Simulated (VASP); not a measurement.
# Si3IrRu (R-3m) in VASP: single point with PBE

Aim: the single point of Si3IrRu with PBE.

All numbers are computed with VASP 6.6.1; they aren't measurements. Logs are shortened: lines on timing, memory, paths and dates and some standing lists are left out, and cuts for length are marked.

## (1) The cell of the first run

Symmetry: R-3m, No. 166, trigonal system. The conventional cell has a = 4.948 Å, b = 4.948 Å, c = 11.984 Å, α = 90.00°, β = 90.00°, γ = 120.00°. Within 3.2 Å of Si (site symmetry 2/m) lie 2 Ir at 2.46 Å and 4 Si at 2.47 Å and 2 Ru at 2.47 Å. Ru (site symmetry -3m) has 6 Si at 2.47 Å within 3.3 Å. Ir (site symmetry -3m) has 6 Si at 2.46 Å within 3.2 Å.

The cell was generated, and may not be a known phase.

## (2) Single point, PBE

INCAR reads:

```
SYSTEM = Si3IrRu
  PREC = Accurate
  ENCUT = 500
  EDIFF = 1E-6
  ISMEAR = 0
  SIGMA = 0.2
  LREAL = .FALSE.
  LASPH = .TRUE.
  NELM = 120
  ALGO = Normal
  ISIF = 2
  LWAVE = .FALSE.
  LCHARG = .FALSE.
  GGA = PE
  NBANDS = 26
  GGA_COMPAT = .FALSE.
```

KPOINTS reads:

```
Automatic mesh
0
G
  4 4 4
  0 0 0
```

POSCAR reads:

```
Si3IrRu
1.0
    2.4741792216      1.4284680396      3.9948225112
   -2.4741792216      1.4284680396      3.9948225112
    0.0000000000     -2.8569360792      3.9948225112
Si Ru Ir
3 1 1
Direct
    0.0000000000      0.0000000000      0.5000000000
    0.5000000000      0.0000000000      0.0000000000
    0.0000000000      0.5000000000      0.0000000000
    0.5000000000      0.5000000000      0.5000000000
    0.0000000000      0.0000000000      0.0000000000
```

Potentials or basis: VASP PAW PBE potentials, release 64 (Si, Ru_pv, Ir).

Command:

```bash
cat potpaw_PBE.64/Si/POTCAR potpaw_PBE.64/Ru_pv/POTCAR potpaw_PBE.64/Ir/POTCAR > POTCAR
mpirun -np 1 vasp_std > vasp.out
```

OUTCAR:

```text
SYSTEM = Si3IrRu
   PREC = Accurate
   ENCUT = 500
   EDIFF = 1E-6
   ISMEAR = 0
   LREAL = .FALSE.
   LASPH = .TRUE.
   NELM = 120
   ISIF = 2
   GGA = PE

 ion  position               nearest neighbor table
   1  0.000  0.000  0.500-   5 2.46   5 2.46   3 2.47   2 2.47   3 2.47   2 2.47   4 2.47   4 2.47

   2  0.500  0.000  0.000-   5 2.46   5 2.46   4 2.47   4 2.47   1 2.47   1 2.47   3 2.47   3 2.47

   3  0.000  0.500  0.000-   5 2.46   5 2.46   4 2.47   1 2.47   1 2.47   4 2.47   2 2.47   2 2.47

   4  0.500  0.500  0.500-   2 2.47   3 2.47   2 2.47   3 2.47   1 2.47   1 2.47
   5  0.000  0.000  0.000-   1 2.46   1 2.46   3 2.46   2 2.46   3 2.46   2 2.46

  LATTYP: Found a trigonal (rhomboedric) cell.
 ALAT       =     4.9112819769
 COS(alpha) =     0.4924222604

  Lattice vectors:

 A1 = (   2.4741792216,   1.4284680396,   3.9948225112)
 A2 = (  -2.4741792216,   1.4284680396,   3.9948225112)
 A3 = (   0.0000000000,  -2.8569360792,   3.9948225112)

Analysis of symmetry for initial positions (statically):
=====================================================================
 Subroutine PRICEL returns:
 Original cell was already a primitive cell.

 Routine SETGRP: Setting up the symmetry group for a
 trigonal (rhombohedral) supercell.

 Subroutine GETGRP returns: Found 12 space group operations
 (whereof 12 operations were pure point group operations)
 out of a pool of 12 trial point group operations.

The static configuration has the point symmetry D_3d.

Analysis of symmetry for dynamics (positions and initial velocities):
=====================================================================
 Subroutine PRICEL returns:
 Original cell was already a primitive cell.

 Routine SETGRP: Setting up the symmetry group for a
 trigonal (rhombohedral) supercell.

 Subroutine GETGRP returns: Found 12 space group operations
 (whereof 12 operations were pure point group operations)
 out of a pool of 12 trial point group operations.

The dynamic configuration has the point symmetry D_3d.

 Subroutine INISYM returns: Found 12 space group operations
 (whereof 12 operations are pure point group operations),
 and found     1 'primitive' translations

----------------------------------------------------------------------------------------

                                     Primitive cell

  volume of cell :      84.7131

  direct lattice vectors                    reciprocal lattice vectors
     2.474179222  1.428468040  3.994822511     0.202087220  0.116675111  0.083441337
    -2.474179222  1.428468040  3.994822511    -0.202087220  0.116675111  0.083441337
     0.000000000 -2.856936079  3.994822511     0.000000000 -0.233350221  0.083441337

  length of vectors
     4.911281977  4.911281977  4.911281977     0.247820061  0.247820061  0.247820061

  position of ions in fractional coordinates (direct lattice)
     1.000000000  1.000000000  0.500000000
     0.500000000  0.000000000  1.000000000
     0.000000000  0.500000000  1.000000000
     0.500000000  0.500000000  0.500000000
     0.000000000  0.000000000  0.000000000

  ion indices of the primitive-cell ions
   primitive index   ion index
                 1           1
                 2           2
                 3           3
                 4           4
                 5           5

----------------------------------------------------------------------------------------

 KPOINTS: Automatic mesh

Automatic generation of k-mesh.
 Grid dimensions read from file:
 generate k-points for:    4    4    4

 Generating k-lattice:

  Cartesian coordinates                     Fractional coordinates (reciprocal lattice)
     0.050521805  0.029168778  0.020860334     0.250000000  0.000000000 -0.000000000
    -0.050521805  0.029168778  0.020860334     0.000000000  0.250000000 -0.000000000
     0.000000000 -0.058337555  0.020860334    -0.000000000 -0.000000000  0.250000000

  Length of vectors
     0.061955015  0.061955015  0.061955015

  Shift w.r.t. Gamma in fractional coordinates (k-lattice)
     0.000000000  0.000000000  0.000000000

 Subroutine IBZKPT returns following result:
 ===========================================

 Found     13 irreducible k-points:

 Following reciprocal coordinates:
            Coordinates               Weight
  0.000000  0.000000  0.000000      1.000000
  0.250000  0.000000  0.000000      6.000000
  0.500000  0.000000  0.000000      3.000000
  0.250000  0.250000  0.000000      6.000000
  0.500000  0.250000  0.000000     12.000000
 -0.250000  0.250000  0.000000      6.000000
  0.500000  0.500000  0.000000      3.000000
  0.250000  0.250000  0.250000      2.000000
  0.500000  0.250000  0.250000      6.000000
 -0.250000  0.250000  0.250000      6.000000
  0.500000  0.500000  0.250000      6.000000
 -0.250000  0.500000  0.250000      6.000000
  0.500000  0.500000  0.500000      1.000000
   k-points           NKPTS =     13   k-points in BZ     NKDIM =     13   number of bands    NBANDS=     26
   number of dos      NEDOS =    301   number of ions     NIONS =      5
   total plane-waves  NPLWV =  46656
   dimension x,y,z NGX =    36 NGY =   36 NGZ =   36
   dimension x,y,z NGXF=    72 NGYF=   72 NGZF=   72
   ions per type =               3   1   1
   NGX,Y,Z   is equivalent  to a cutoff of  12.19, 12.19, 12.19 a.u.
   NGXF,Y,Z  is equivalent  to a cutoff of  24.37, 24.37, 24.37 a.u.
 SYSTEM =  Si3IrRu
   PREC   = accura    normal or accurate (medium, high low for compatibility)
   ISTART =      0    job   : 0-new  1-cont  2-samecut
   ICHARG =      2    charge: 1-file 2-atom 10-const
   ISPIN  =      1    spin polarized calculation?
   LNONCOLLINEAR =      F non collinear calculations
   LSORBIT =      F    spin-orbit coupling
   LASPH  =      T    aspherical Exc in radial PAW
   ENCUT  =  500.0 eV  36.75 Ry    6.06 a.u.   8.95  8.95  8.95*2*pi/ulx,y,z
   NELM   =    120;   NELMIN=  2; NELMDL= -5     # of ELM steps
   EDIFF  = 0.1E-05   stopping-criterion for ELM
   LREAL  =      F    real-space projection
   EDIFFG = 0.1E-04   stopping-criterion for IOM
   NSW    =      0    number of steps for IOM
   IBRION =     -1    ionic relax: 0-MD 1-quasi-New 2-CG
   NFREE  =      0    steps in history (QN), initial steepest desc. (CG)
   ISIF   =      2    stress and relaxation
   ISYM   =      2    0-nonsym 1-usesym 2-fastsym
   POTIM  = 0.5000    time-step for ionic-motion
   TEBEG  =    0.0;   TEEND  =   0.0 temperature during run
   PSTRESS=    0.0 pullay stress
   NELECT =      35.0000    total number of electrons
   NUPDOWN=      -1.0000    fix difference up-down
   EMIN   =  10.00;   EMAX   =-10.00  energy-range for DOS
   EFERMI =   0.00;   METHOD = LEGACY
   ISMEAR =     0;   SIGMA  =   0.20  broadening in eV -4-tet -1-fermi 0-gaus
   EFERMI_NEDOS =   21; number of points for ismear=-14 and -15
   IALGO  =     38    algorithm
   IMIX   =      4    mixing-type and parameters
     AMIX     =   0.40;   BMIX     =  1.00
     AMIX_MAG =   1.60;   BMIX_MAG =  1.00
  volume/ion in A,a.u.               =      16.94       114.33
  Fermi-wavevector in a.u.,A,eV,Ry     =   1.219310  2.304161 20.228002  1.486716
  Thomas-Fermi vector in A             =   2.354566
   LORBIT       =      0    0 simple, 1 ext, 2 COOP (PROOUT), +10 PAW based schemes
   GGA     = PE    functional components
   LHFCALC =     F    Hartree Fock is set to
   AEXX    =    0.0000 exact exchange contribution
   IVDW    =     0    specifies the selected vdW correction
   LEPSILON=     F    determine dielectric tensor
   LRPA    =     F    only Hartree local field effects (RPA)
 non-spin polarized calculation
 Gauss-broadening in eV      SIGMA  =   0.20
  energy-cutoff  :      500.00
  volume of cell :       84.71
 maximum number of plane-waves:      2170
   NGX = 17   NGY = 17   NGZ = 17

 number of electron      34.9999994 magnetization

 Free energy of the ion-electron system (eV)
  ---------------------------------------------------
  ext. energy  EPLUGINS =         0.00000000
  ---------------------------------------------------
  free energy    TOTEN  =       -33.06559588 eV

  energy without entropy =      -33.00903199  energy(sigma->0) =      -33.03731393

 E-fermi :   7.7618     XC(G=0): -11.0583

 val. band max:        7.6855103969   @ k =  -0.2500   0.2500   0.0000
 cond. band min:       7.8226846744   @ k =   0.5000   0.5000   0.5000
 fundamental gap:      0.1371742776
 Fermi energy:         7.7618161440

 k-point     1 :       0.0000    0.0000    0.0000
  band No.  band energies     occupation
      1     -34.6739      2.00000
      2     -34.6739      2.00000
      3     -34.1700      2.00000
      4      -5.2422      2.00000
      5       0.4893      2.00000
      6       0.4893      2.00000
[... 18 lines left out ...]
     25      14.4127      0.00000
     26      14.6775      0.00000

 k-point     2 :       0.2500    0.0000    0.0000
  band No.  band energies     occupation
      1     -34.6749      2.00000
      2     -34.6742      2.00000
      3     -34.1701      2.00000
      4      -4.7291      2.00000
      5      -0.9315      2.00000
      6       0.5973      2.00000
[... 18 lines left out ...]
     25      13.6146      0.00000
     26      14.2873      0.00000

 k-point     3 :       0.5000    0.0000    0.0000
  band No.  band energies     occupation
      1     -34.6760      2.00000
      2     -34.6745      2.00000
      3     -34.1702      2.00000
      4      -3.8044      2.00000
      5      -2.2764      2.00000
      6       0.7108      2.00000
[... 18 lines left out ...]
     25      12.7037      0.00000
     26      14.5914      0.00000

 k-point     4 :       0.2500    0.2500    0.0000
  band No.  band energies     occupation
      1     -34.6749      2.00000
      2     -34.6743      2.00000
      3     -34.1702      2.00000
      4      -4.5859      2.00000
      5      -0.9939      2.00000
      6       0.9045      2.00000
[... 18 lines left out ...]
     25      14.3123      0.00000
     26      14.3172      0.00000

 k-point     5 :       0.5000    0.2500    0.0000
  band No.  band energies     occupation
      1     -34.6756      2.00000
      2     -34.6749      2.00000
      3     -34.1702      2.00000
      4      -3.6410      2.00000
      5      -2.0929      2.00000
      6      -0.0404      2.00000
[... 18 lines left out ...]
     25      14.3038      0.00000
     26      14.9247      0.00000

 k-point     6 :      -0.2500    0.2500    0.0000
  band No.  band energies     occupation
      1     -34.6756      2.00000
      2     -34.6749      2.00000
      3     -34.1701      2.00000
      4      -3.9486      2.00000
      5      -1.8278      2.00000
      6      -0.1015      2.00000
[... 18 lines left out ...]
     25      13.7996      0.00000
     26      14.5849      0.00000

 k-point     7 :       0.5000    0.5000    0.0000
  band No.  band energies     occupation
      1     -34.6759      2.00000
      2     -34.6746      2.00000
      3     -34.1703      2.00000
      4      -3.0314      2.00000
      5      -2.8107      2.00000
      6       0.9001      2.00000
[... 18 lines left out ...]
     25      14.9004      0.00000
     26      14.9103      0.00000

 k-point     8 :       0.2500    0.2500    0.2500
  band No.  band energies     occupation
      1     -34.6739      2.00000
      2     -34.6739      2.00000
      3     -34.1702      2.00000
      4      -4.8385      2.00000
      5       0.5937      2.00000
      6       0.8220      2.00000
[... 18 lines left out ...]
     25      13.9282      0.00000
     26      15.6573      0.00000

 k-point     9 :       0.5000    0.2500    0.2500
  band No.  band energies     occupation
      1     -34.6750      2.00000
      2     -34.6742      2.00000
      3     -34.1703      2.00000
      4      -4.1508      2.00000
      5      -1.3886      2.00000
      6       0.9450      2.00000
[... 18 lines left out ...]
     25      14.4303      0.00000
     26      14.5126      0.00000

 k-point    10 :      -0.2500    0.2500    0.2500
  band No.  band energies     occupation
      1     -34.6759      2.00000
      2     -34.6746      2.00000
      3     -34.1702      2.00000
      4      -3.5347      2.00000
      5      -2.4405      2.00000
      6       1.0372      2.00000
[... 18 lines left out ...]
     25      12.9965      0.00000
     26      14.0855      0.00000

 k-point    11 :       0.5000    0.5000    0.2500
  band No.  band energies     occupation
      1     -34.6749      2.00000
      2     -34.6743      2.00000
      3     -34.1704      2.00000
      4      -3.9217      2.00000
      5      -1.5606      2.00000
      6       1.4482      2.00000
[... 18 lines left out ...]
     25      14.2281      0.00000
     26      15.0767      0.00000

 k-point    12 :      -0.2500    0.5000    0.2500
  band No.  band energies     occupation
      1     -34.6756      2.00000
      2     -34.6749      2.00000
      3     -34.1703      2.00000
      4      -3.0186      2.00000
      5      -2.6931      2.00000
      6       0.0563      2.00000
[... 18 lines left out ...]
     25      14.4084      0.00000
     26      15.0669      0.00000

 k-point    13 :       0.5000    0.5000    0.5000
  band No.  band energies     occupation
      1     -34.6740      2.00000
      2     -34.6740      2.00000
      3     -34.1705      2.00000
      4      -4.2895      2.00000
      5      -0.4177      2.00000
      6       1.3329      2.00000
[... 18 lines left out ...]
     25      15.3379      0.00000
     26      15.3383      0.00000

------------------------ aborting loop because EDIFF is reached ----------------------------------------

  FORCE on cell =-STRESS in cart. coord.  units (eV):
  Direction    XX          YY          ZZ          XY          YZ          ZX
  --------------------------------------------------------------------------------------
  -------------------------------------------------------------------------------------
  Total       -0.1209473     -0.1209473      0.2972338      0.0000000      0.0000000     -0.0000000
  in kB       -2.2874751     -2.2874751      5.6215797      0.0000000      0.0000000     -0.0000000
  external PRESSURE =       0.3488765 kB  Pullay stress =       0.0000000 kB

 VOLUME and BASIS-vectors are now :
 -----------------------------------------------------------------------------
  energy-cutoff  :      500.00
  volume of cell :       84.71
      direct lattice vectors                 reciprocal lattice vectors
     2.474179222  1.428468040  3.994822511     0.202087220  0.116675111  0.083441337
    -2.474179222  1.428468040  3.994822511    -0.202087220  0.116675111  0.083441337
     0.000000000 -2.856936079  3.994822511     0.000000000 -0.233350221  0.083441337

 POSITION                                       TOTAL-FORCE (eV/Angst)
 -----------------------------------------------------------------------------------
      0.00000     -1.42847      1.99741         0.000000     -0.000000     -0.000000
      1.23709      0.71423      1.99741         0.000000     -0.000000     -0.000000
     -1.23709      0.71423      1.99741         0.000000     -0.000000     -0.000000
      0.00000      0.00000      5.99223         0.000000      0.000000      0.000000
      0.00000      0.00000      0.00000        -0.000000     -0.000000     -0.000000
 -----------------------------------------------------------------------------------
    total drift:                                0.000000     -0.000000      0.000000

  FREE ENERGIE OF THE ION-ELECTRON SYSTEM (eV)
  ---------------------------------------------------
  free  energy   TOTEN  =       -33.0655958782 eV

  energy  without entropy=      -33.0090319880  energy(sigma->0) =      -33.03731393
```

It took 18 s on 1 thread of Intel Xeon 8481C, shared host; peak memory 0.22 GiB.

Results:

- Free energy: -33.0656 eV
- Pressure: 0.0 GPa
- Band gap on the k mesh: zero (an odd number of electrons rules out a gap without spin polarisation)

Stress tensor (GPa, compression positive):
```
-0.23  0.00  0.00
 0.00 -0.23  0.00
 0.00  0.00  0.56
```

Caveat: the k points lie up to 0.39 Å⁻¹ apart, too coarse for converged energies and pressures of a metal; spin-orbit coupling is left out, which moves the levels of the heavy elements; an odd number of electrons without spin polarisation forces a metal; a magnetic or distorted state may lie lower.

The gap in the log of VASP goes by the Fermi energy; the results here count the filled bands.